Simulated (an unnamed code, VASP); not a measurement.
**Two plane-wave programs on CsCl**

File INCAR:

```
SYSTEM = CsCl
PREC     = Accurate       ! precision mode
ENCUT    = 500            ! plane-wave cutoff, eV
EDIFF    = 1E-6           ! SCF threshold, eV
ISMEAR   = 0              ! smearing method
SIGMA    = 0.05           ! smearing width, eV
LREAL    = .False.        ! projectors in reciprocal space
LASPH    = .True.         ! aspherical terms in the spheres
NELM     = 120            ! most SCF steps
ALGO     = Normal         ! electronic algorithm
ISIF     = 2              ! what is computed and relaxed
LWAVE    = .False.        ! write WAVECAR
LCHARG   = .False.        ! write CHGCAR
GGA      = PS             ! functional
NBANDS   = 15             ! bands
GGA_COMPAT= .False.
```

File KPOINTS:

```
regular mesh
0
Gamma
  6 6 6
  0 0 0
```

Contents of POSCAR:

```
CsCl
1.0
    1.3724533459      4.3134248013      4.3134248013
    4.3134248013      1.3724533459      4.3134248013
    4.3134248013      4.3134248013      1.3724533459
Cs Cl
1 1
Direct
    0.0000000000      0.0000000000      0.0000000000
    0.5000000000      0.5000000000      0.5000000000
```

Input for the unnamed code:

```yaml
crystal:
  lattice:
    - [1.3724533459, 4.3134248013, 4.3134248013]
    - [4.3134248013, 1.3724533459, 4.3134248013]
    - [4.3134248013, 4.3134248013, 1.3724533459]
  atoms:
    - { symbol: Cs, position: [0.0, 0.0, 0.0] }
    - { symbol: Cl, position: [0.5, 0.5, 0.5] }
basis:
  ecutwfc: 420
kpoints:
  mp_grid: { grid: [6, 6, 6] }
hamiltonian:
  xc: pbesol
scf:
  occupations: { method: gaussian, width: 0.05 }
output:
  forces: true
  stress: true
  eigenvalues: true
```

Alike in both runs: task single point; functional PBEsol; k mesh 6 × 6 × 6; occupations gaussian, width 0.05 eV; no spin polarisation.

|  | VASP | unnamed code |
| --- | --- | --- |
| version | VASP 6.6.1 | unnamed code |
| potentials or method | VASP PAW PBE potentials, release 64 (Cs_sv, Cl), cutoff 500 eV | scalar-relativistic, plane waves, PAW |
| valence electrons in the cell | 16 | 16 |

```tsv
	VASP	unnamed code	unnamed code less VASP
gap on the k mesh at the Fermi level (eV)	2.33	2.34	+0.014
least direct gap on the mesh (eV)	2.33	2.34	+0.014
pressure (GPa)	-2.1	-2.1	-0.01
traceless stress, the component that is largest in VASP (GPa)	-3.81	-3.81	0.000
```

VASP's potentials were made for PBE, not for PBEsol.

Spin-orbit coupling is off throughout.
